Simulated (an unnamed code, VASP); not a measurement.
# Co: VASP beside the unnamed code

```
CELL_PARAMETERS angstrom
0.00000 2.51730 2.51730
2.51730 0.00000 2.51730
2.51730 2.51730 0.00000
ATOMIC_POSITIONS crystal
Co 0.12500 0.12500 0.12500
Co 0.87500 0.87500 0.87500
```

Alike in both runs: functional r2SCAN; k mesh 11 × 11 × 11; occupations fermi-dirac, width 0.05 eV; collinear spin.

The unnamed code relaxed the structure, and its values are those at the end. VASP's run is a single point on that final structure, the one shown.

|  | VASP | unnamed code |
| --- | --- | --- |
| version | VASP 6.6.1 | unnamed code |
| potentials or method | VASP PAW PBE potentials, release 64 (Co) | plane waves (500 eV) with PAW, scalar-relativistic |
| plane-wave cutoff (eV) | 520 | 500 |
| valence electrons in the cell | 18 | 34 |

```tsv
	VASP	unnamed code	unnamed code less VASP
pressure (GPa)	-0.5	0.0	+0.52
net moment per atom (μB)	1.83	1.84	+0.011
size of the moment on the site where the two differ most (μB)	1.84	1.92	+0.078
```

VASP's potentials were made for PBE, not for r2SCAN. Site moments also hang on the region over which each program counts them. VASP's potentials hold 18 valence electrons a cell and the unnamed code's 34, so a difference there can come from the potentials and not from the codes.

Run times:

- unnamed code: 127 s of wall time on 1 thread of an Intel Xeon Platinum 8259CL (Skylake/Cascade Lake), started by `dft run input.yaml --threads 1 --pin off --max-ram 3584MiB --backend cpu --events-out ev --progress --plain --runs-dir out`.

Each run was timed once on a shared host, so it is rough. The unnamed code's time covers its whole relaxation, of 7 steps. The unnamed code was a development build.
